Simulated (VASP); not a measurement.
# Mn in VASP: notebook

The runs below take Mn through single point, with revPBE.

All numbers are computed with VASP 6.6.1; they aren't measurements. Logs are shortened: lines on timing, memory, paths and dates and some standing lists are left out, and cuts for length are marked.

**1. The cell of the first run**

The typed cell holds 2 atoms: a = 2.528 Å, b = 2.528 Å, c = 4.086 Å, α = 90.00°, β = 90.00°, γ = 119.99°.

This isn't the form of Mn at room conditions, which is a 58-atom cubic cell.

**2. Single point, revPBE (11.31 Å³/atom)**

The input, INCAR:

```
SYSTEM = Mn
PREC = Accurate
ENCUT = 520
EDIFF = 1E-6
ISMEAR = -1
SIGMA = 0.1
LREAL = .False.
LASPH = .True.
NELM = 80
ALGO = Normal
ISIF = 2
LWAVE = .False.
LCHARG = .False.
GGA = RE
NBANDS = 20
```

The input, KPOINTS:

```
regular mesh
0
Gamma
  16 16 9
  0 0 0
```

The input, POSCAR:

```
Mn
1.0
   -1.3970245533      1.6995885362      1.2461194408
    1.6995885362     -1.3970245533      1.2461194408
    2.8478253603      2.8478253603     -0.6919729521
Mn
2
Direct
    0.0416895037      0.9583104963      0.0000000000
    0.7083104963      0.2916895037      0.5000000000
```

Potentials or basis: VASP PAW PBE potentials, release 64 (Mn_pv).

Command:

```bash
$ cat potpaw_PBE.64/Mn_pv/POTCAR > POTCAR
$ mpirun -np 1 vasp_std > vasp.out
```

OUTCAR:

```text
SYSTEM = Mn
   PREC = Accurate
   ENCUT = 520
   EDIFF = 1E-6
   ISMEAR = -1
   LREAL = .False.
   LASPH = .True.
   NELM = 80
   ISIF = 2
   GGA = RE

 ion  position               nearest neighbor table
   1  0.042  0.958  0.000-   2 2.51   2 2.51   2 2.51   2 2.51   2 2.51   2 2.51
   2  0.708  0.292  0.500-   1 2.51   1 2.51   1 2.51   1 2.51   1 2.51   1 2.51

  LATTYP: Found a base centered monoclinic cell.
 ALAT       =     2.5287041287
 B/A-ratio  =     1.7318246840
 C/A-ratio  =     1.6160239824
 COS(beta)  =    -0.0001222373

  Lattice vectors:

 A1 = (  -1.3970245533,   1.6995885362,   1.2461194408)
 A2 = (   1.6995885362,  -1.3970245533,   1.2461194408)
 A3 = (   2.8478253603,   2.8478253603,  -0.6919729521)

Analysis of symmetry for initial positions (statically):
=====================================================================
 Subroutine PRICEL returns:
 Original cell was already a primitive cell.

 Routine SETGRP: Setting up the symmetry group for a
 base centered monoclinic supercell.

 Subroutine GETGRP returns: Found  4 space group operations
 (whereof  2 operations were pure point group operations)
 out of a pool of  4 trial point group operations.

The static configuration has the point symmetry C_2 .
 The point group associated with its full space group is C_2h.

Analysis of symmetry for dynamics (positions and initial velocities):
=====================================================================
 Subroutine PRICEL returns:
 Original cell was already a primitive cell.

 Routine SETGRP: Setting up the symmetry group for a
 base centered monoclinic supercell.

 Subroutine GETGRP returns: Found  4 space group operations
 (whereof  2 operations were pure point group operations)
 out of a pool of  4 trial point group operations.

The dynamic configuration has the point symmetry C_2 .
 The point group associated with its full space group is C_2h.

 Subroutine INISYM returns: Found  4 space group operations
 (whereof  2 operations are pure point group operations),
 and found     1 'primitive' translations

----------------------------------------------------------------------------------------

                                     Primitive cell

  volume of cell :      22.6264

  direct lattice vectors                    reciprocal lattice vectors
    -1.397024553  1.699588536  1.246119441    -0.114115610  0.208817857  0.389748558
     1.699588536 -1.397024553  1.246119441     0.208817857 -0.114115610  0.389748558
[... 82 lines left out ...]
   LASPH  =      T    aspherical Exc in radial PAW
   ENCUT  =  520.0 eV  38.22 Ry    6.18 a.u.   4.70  4.70  7.60*2*pi/ulx,y,z
   NELM   =     80;   NELMIN=  2; NELMDL= -5     # of ELM steps
   EDIFF  = 0.1E-05   stopping-criterion for ELM
   LREAL  =      F    real-space projection
   EDIFFG = 0.1E-04   stopping-criterion for IOM
   NSW    =      0    number of steps for IOM
   IBRION =     -1    ionic relax: 0-MD 1-quasi-New 2-CG
   NFREE  =      0    steps in history (QN), initial steepest desc. (CG)
   ISIF   =      2    stress and relaxation
   ISYM   =      2    0-nonsym 1-usesym 2-fastsym
   POTIM  = 0.5000    time-step for ionic-motion
   TEBEG  =    0.0;   TEEND  =   0.0 temperature during run
   PSTRESS=    0.0 pullay stress
   NELECT =      26.0000    total number of electrons
   NUPDOWN=      -1.0000    fix difference up-down
   EMIN   =  10.00;   EMAX   =-10.00  energy-range for DOS
   EFERMI =   0.00;   METHOD = LEGACY
   ISMEAR =    -1;   SIGMA  =   0.10  broadening in eV -4-tet -1-fermi 0-gaus
   EFERMI_NEDOS =   21; number of points for ismear=-14 and -15
   IALGO  =     38    algorithm
   IMIX   =      4    mixing-type and parameters
     AMIX     =   0.40;   BMIX     =  1.00
     AMIX_MAG =   1.60;   BMIX_MAG =  1.00
  volume/ion in A,a.u.               =      11.31        76.35
  Fermi-wavevector in a.u.,A,eV,Ry     =   1.714723  3.240357 40.004878  2.940276
  Thomas-Fermi vector in A             =   2.792228
   LORBIT       =      0    0 simple, 1 ext, 2 COOP (PROOUT), +10 PAW based schemes
   GGA     = RE    functional components
   LHFCALC =     F    Hartree Fock is set to
   AEXX    =    0.0000 exact exchange contribution
   IVDW    =     0    specifies the selected vdW correction
   LEPSILON=     F    determine dielectric tensor
   LRPA    =     F    only Hartree local field effects (RPA)
 non-spin polarized calculation
  energy-cutoff  :      520.00
  volume of cell :       22.63
 maximum number of plane-waves:       623
   NGX =  9   NGY =  9   NGZ = 15

 number of electron      26.0000010 magnetization

 Free energy of the ion-electron system (eV)
  ---------------------------------------------------
  ext. energy  EPLUGINS =         0.00000000
  ---------------------------------------------------
  free energy    TOTEN  =       -17.04471186 eV

  energy without entropy =      -16.94294769  energy(sigma->0) =      -16.99382978

 E-fermi :   9.7575     XC(G=0): -13.6207

 val. band max:        9.7462215616   @ k =  -0.2500   0.0625   0.0000
 cond. band min:       9.7597193833   @ k =  -0.1250   0.1250   0.1111
 fundamental gap:      0.0134978217
 Fermi energy:         9.7574525916

 k-point     1 :       0.0000    0.0000    0.0000
  band No.  band energies     occupation
      1     -38.4863      2.00000
      2     -37.9387      2.00000
      3     -37.9385      2.00000
      4     -37.8490      2.00000
      5     -37.8489      2.00000
      6     -37.8330      2.00000
[... 541 lines left out ...]
     19      18.4917      0.00000
     20      29.7708      0.00000

 [... further k-points ...]

------------------------ aborting loop because EDIFF is reached ----------------------------------------

  FORCE on cell =-STRESS in cart. coord.  units (eV):
  Direction    XX          YY          ZZ          XY          YZ          ZX
  --------------------------------------------------------------------------------------
  -------------------------------------------------------------------------------------
  Total       -1.3497406     -1.3497406     -1.3443322     -0.0092540      0.0029943      0.0029943
  in kB      -95.5751778    -95.5751778    -95.1922107     -0.6552783      0.2120242      0.2120265
  external PRESSURE =     -95.4475221 kB  Pullay stress =       0.0000000 kB

 VOLUME and BASIS-vectors are now :
 -----------------------------------------------------------------------------
  energy-cutoff  :      520.00
  volume of cell :       22.63
      direct lattice vectors                 reciprocal lattice vectors
    -1.397024553  1.699588536  1.246119441    -0.114115610  0.208817857  0.389748558
     1.699588536 -1.397024553  1.246119441     0.208817857 -0.114115610  0.389748558
     2.847825360  2.847825360 -0.691972952     0.170541797  0.170541797 -0.041408395

 POSITION                                       TOTAL-FORCE (eV/Angst)
 -----------------------------------------------------------------------------------
      1.57049     -1.26793      1.24612         0.000026     -0.000026     -0.000000
      0.93014      2.22025      0.90013        -0.000026      0.000026      0.000000
 -----------------------------------------------------------------------------------
    total drift:                                0.000000      0.000000     -0.000000

  FREE ENERGIE OF THE ION-ELECTRON SYSTEM (eV)
  ---------------------------------------------------
  free  energy   TOTEN  =       -17.0447118589 eV

  energy  without entropy=      -16.9429476922  energy(sigma->0) =      -16.99382978
```

OSZICAR:

```text
N       E                     dE             d eps       ncg     rms          rms(c)
DAV:   1     0.244400852865E+03    0.24440E+03   -0.14702E+04 24736   0.181E+03
DAV:   2    -0.111608784832E+02   -0.25556E+03   -0.24782E+03 24752   0.456E+02
DAV:   3    -0.203429582402E+02   -0.91821E+01   -0.90957E+01 26480   0.102E+02
DAV:   4    -0.204411586603E+02   -0.98200E-01   -0.98190E-01 26624   0.104E+01
DAV:   5    -0.204432798621E+02   -0.21212E-02   -0.21212E-02 26868   0.155E+00    0.175E+01
DAV:   6    -0.172210468648E+02    0.32222E+01   -0.17456E+01 25544   0.539E+01    0.331E+00
DAV:   7    -0.170648451966E+02    0.15620E+00   -0.83223E-01 26076   0.120E+01    0.102E+00
DAV:   8    -0.170489605164E+02    0.15885E-01   -0.57439E-03 26576   0.880E-01    0.501E-01
DAV:   9    -0.170447302573E+02    0.42303E-02   -0.20143E-03 26284   0.513E-01    0.472E-02
DAV:  10    -0.170447223880E+02    0.78693E-05   -0.11803E-04 26316   0.129E-01    0.165E-02
DAV:  11    -0.170447129979E+02    0.93901E-05   -0.43180E-06 26992   0.274E-02    0.577E-03
DAV:  12    -0.170447119531E+02    0.10448E-05   -0.18295E-06 18672   0.178E-02    0.814E-04
DAV:  13    -0.170447118589E+02    0.94237E-07   -0.55395E-08 12696   0.323E-03
   1 F= -.17044712E+02 E0= -.16993830E+02  d E =-.101764E+00
```

stdout:

```text
POSCAR found type information on POSCAR Mn
 POSCAR found :  1 types and       2 ions
 scaLAPACK will be used
 -----------------------------------------------------------------------------
|                                                                             |
|                                                                             |
|     You enforced a specific xc type in the INCAR file but a different       |
|     I HOPE YOU KNOW WHAT YOU ARE DOING!                                     |
|                                                                             |
 -----------------------------------------------------------------------------

 LDA part: xc-table for (Slater+PW92), standard interpolation
 POSCAR, INCAR and KPOINTS ok, starting setup
 FFT: planning ... GRIDC
 FFT: planning ... GRID_SOFT
 FFT: planning ... GRID
 WAVECAR not read
 entering main loop
```

Run time: 4.1 min. Hardware: 1 thread of AMD EPYC 7R43 (Zen 3), shared host; peak memory 0.28 GiB.

Results:

| Item | Value |
| --- | --- |
| Free energy | -17.0447 eV |
| Pressure | -9.5 GPa |
| Band gap on the k mesh | zero (bands 13 and 14 overlap by 1.81 eV) |

Caveat: the cell stands under tension; the PAW data sets were made with another functional, which shifts forces and pressure a little; the run has no spin polarisation. Spin polarisation is off, so any magnetic state and its effect on volume and gap are missing.

**3. Single point, revPBE (11.75 Å³/atom)**

This run uses another cell than the first one, of 11.75 Å³/atom.

The input, INCAR:

```
SYSTEM = Mn
PREC = Accurate
ENCUT = 520
EDIFF = 1E-6
ISMEAR = -1
SIGMA = 0.1
LREAL = .False.
LASPH = .True.
NELM = 100
ALGO = Normal
ISIF = 2
LWAVE = .False.
LCHARG = .True.
GGA = RE
LELF = .True.
LVHAR = .True.
NBANDS = 20
```

The input, KPOINTS:

```
Automatic mesh
0
Gamma
  16 16 9
  0 0 0
```

The input, POSCAR:

```
Mn
1.0
   -1.4147102859      1.7211045992      1.2618947793
    1.7211045992     -1.4147102859      1.2618947793
    2.8838776098      2.8838776098     -0.7007330333
Mn
2
Direct
    0.0416895037      0.9583104963      0.0000000000
    0.7083104963      0.2916895037      0.5000000000
```

Potentials or basis: VASP PAW PBE potentials, release 64 (Mn_pv).

Command:

```bash
$ cat potpaw_PBE.64/Mn_pv/POTCAR > POTCAR
$ mpirun -np 1 vasp_std > vasp.out
```

Run time: 3.9 min. Hardware: 1 thread of AMD EPYC 7R43 (Zen 3), shared host; peak memory 0.28 GiB.

Results (log left out):

```
Free energy            : -16.9717 eV
Pressure               : -17.2 GPa
Band gap on the k mesh : zero (bands 13 and 14 overlap by 1.71 eV)
```

Stress tensor (GPa, compression positive):
```
-17.22  -0.10   0.03
 -0.10 -17.22   0.03
  0.03   0.03 -17.14
```

Levels at points of the mesh, in eV from the Fermi level:
```
           k point  band 9  band 10  band 11  band 12  band 13  band 14  band 15  band 16  band 17  band 18
(0.00, 0.00, 0.00)   -0.84    -0.83    -0.83    -0.42    -0.42     0.04     0.04     0.62     1.41     1.41
(0.50, 0.00, 0.00)   -3.24    -1.30    -1.01    -0.83    -0.37     1.58     1.72     1.77     3.17     5.07
(0.50, 0.50, 0.00)   -3.24    -1.30    -1.01    -0.83    -0.37     1.58     1.72     1.77     3.17     5.07
```

Caveat: the cell stands under tension; the PAW data sets were made with another functional, which shifts forces and pressure a little; the run has no spin polarisation.

**4. Single point, revPBE (12.18 Å³/atom)**

This run uses another cell than the first one, of 12.18 Å³/atom.

The input, INCAR:

```
SYSTEM = Mn
ALGO = Normal
EDIFF = 1E-6
ENCUT = 520
GGA = RE
ISIF = 2
ISMEAR = -1
LASPH = .TRUE.
LCHARG = .FALSE.
LREAL = .FALSE.
LWAVE = .FALSE.
NBANDS = 20
NELM = 80
PREC = Accurate
SIGMA = 0.1
```

The input, KPOINTS:

```
k-points
0
G
  16 16 9
  0 0 0
```

The input, POSCAR:

```
Mn
1.0
   -1.4319645509      1.7420957485      1.2772852568
    1.7420957485     -1.4319645509      1.2772852568
    2.9190503154      2.9190503154     -0.7092794004
Mn
2
Direct
    0.0416895037      0.9583104963      0.0000000000
    0.7083104963      0.2916895037      0.5000000000
```

Command:

```bash
$ cat potpaw_PBE.64/Mn_pv/POTCAR > POTCAR
$ mpirun -np 1 vasp_std > vasp.out
```

Run time: 4.3 min. Hardware: 1 thread of AMD EPYC 7R43 (Zen 3), shared host; peak memory 0.29 GiB.

Results (log left out):

```yaml
Free_energy: -16.8614 eV
Pressure: -23.3 GPa
Band_gap_on_the_k_mesh: zero (bands 13 and 14 overlap by 1.63 eV)
```

Stress tensor (GPa, compression positive):
```
-23.34  -0.14   0.04
 -0.14 -23.34   0.04
  0.04   0.04 -23.23
```

Levels at points of the mesh, in eV from the Fermi level:
| k point | band 11 | band 12 | band 13 | band 14 | band 15 | band 16 |
| --- | --- | --- | --- | --- | --- | --- |
| (0.00, 0.00, 0.00) | -0.78 | -0.40 | -0.40 | 0.03 | 0.04 | 0.59 |
| (0.50, 0.00, 0.00) | -0.96 | -0.79 | -0.36 | 1.49 | 1.63 | 1.67 |
| (0.50, 0.50, 0.00) | -0.96 | -0.79 | -0.36 | 1.49 | 1.63 | 1.67 |

Caveat: the cell stands under tension; the PAW data sets were made with another functional, which shifts forces and pressure a little; the run has no spin polarisation.

**5. Single point, revPBE, collinear spin, ferromagnetic start (11.30 Å³/atom)**

The input, INCAR:

```
SYSTEM = Mn
PREC     = Accurate       ! precision mode
ENCUT    = 500            ! plane-wave cutoff, eV
EDIFF    = 1E-6           ! SCF threshold, eV
ISMEAR   = -1             ! smearing method
SIGMA    = 0.05           ! smearing width, eV
LREAL    = .False.        ! projectors in reciprocal space
LASPH    = .True.         ! aspherical terms in the spheres
NELM     = 200            ! most SCF steps
ALGO     = Normal         ! electronic algorithm
ISIF     = 2              ! what is computed and relaxed
LWAVE    = .False.        ! write WAVECAR
LCHARG   = .False.        ! write CHGCAR
ISPIN    = 2              ! spin polarisation
MAGMOM   = 3 3            ! initial moments
LORBIT   = 11             ! projections on sites
LMAXMIX  = 4              ! l up to which the mixer works
GGA      = RE             ! functional
NBANDS   = 24             ! bands
GGA_COMPAT= .False.
```

The input, KPOINTS:

```
regular mesh
0
Gamma
  18 18 9
  0 0 0
```

The input, POSCAR:

```
Mn
1.0
   -1.6980770558      1.3964701818      1.2446566124
    1.3964701818     -1.6980770558      1.2446566124
    3.1506851938      3.1506851938     -1.7970501545
Mn
2
Direct
    0.9584853152      0.0415146848      0.0000000000
    0.7915146848      0.2084853152      0.5000000000
```

Command:

```bash
$ cat potpaw_PBE.64/Mn_pv/POTCAR > POTCAR
$ mpirun -np 1 vasp_std > vasp.out
```

It took 4.9 min on 1 thread of Intel Xeon 6975P-C (Granite Rapids), shared host; peak memory 0.57 GiB.

The run converged. Its results:

- Free energy: -17.0070 eV
- Pressure: -9.7 GPa
- Band gap on the k mesh: zero (filled and empty bands overlap)
- Net moment: 0.00 μB per cell
- Valence electrons inside the program's atomic spheres: Mn 11.88

Levels at points of the mesh, in eV from the Fermi level:
Spin up:
```
           k point  band 9  band 10  band 11  band 12  band 13  band 14  band 15  band 16  band 17  band 18
(0.00, 0.00, 0.00)   -0.89    -0.87    -0.86    -0.43    -0.43     0.05     0.06     0.66     1.50     1.50
(0.50, 0.00, 0.00)   -2.45    -2.44     0.19     0.19     0.79     0.79     1.81     1.81     2.99     2.99
(0.50, 0.50, 0.00)   -3.41    -1.31    -1.06    -0.87    -0.39     1.69     1.83     1.89     3.35     5.33
```
Spin down:
```tsv
k point	band 10	band 11	band 12	band 13	band 14	band 15	band 16	band 17
(0.00, 0.00, 0.00)	-0.87	-0.86	-0.43	-0.43	0.05	0.06	0.66	1.50
(0.50, 0.00, 0.00)	-2.44	0.19	0.19	0.79	0.79	1.81	1.81	2.99
(0.50, 0.50, 0.00)	-1.31	-1.05	-0.87	-0.39	1.69	1.83	1.89	3.35
```

Caveat: the cell stands under tension; the PAW data sets were made with another functional, which shifts forces and pressure a little.

**6. Summary**

```tsv
cell	gap on the mesh (eV)	pressure (GPa)
a = 2.528, b = 2.528, c = 4.086 Å, angles 90.0, 90.0, 120.0°, 2 atoms	none	-9.5
a = 2.560, b = 2.560, c = 4.138 Å, angles 90.0, 90.0, 120.0°, 2 atoms	none	-17.2
a = 2.592, b = 2.592, c = 4.189 Å, angles 90.0, 90.0, 120.0°, 2 atoms	none	-23.3
```

Alike in all rows: task single point; level revPBE; potentials or basis VASP PAW PBE potentials, release 64 (Mn_pv); no spin polarisation; k mesh 16 × 16 × 9; cutoff (eV) 520; smearing fermi-dirac 0.1 eV.

Caveats: the cell stands under tension; the PAW data sets were made with another functional, which shifts forces and pressure a little; the run has no spin polarisation.

Total energies depend on the potentials used, so only differences within one code and one set of settings carry meaning.
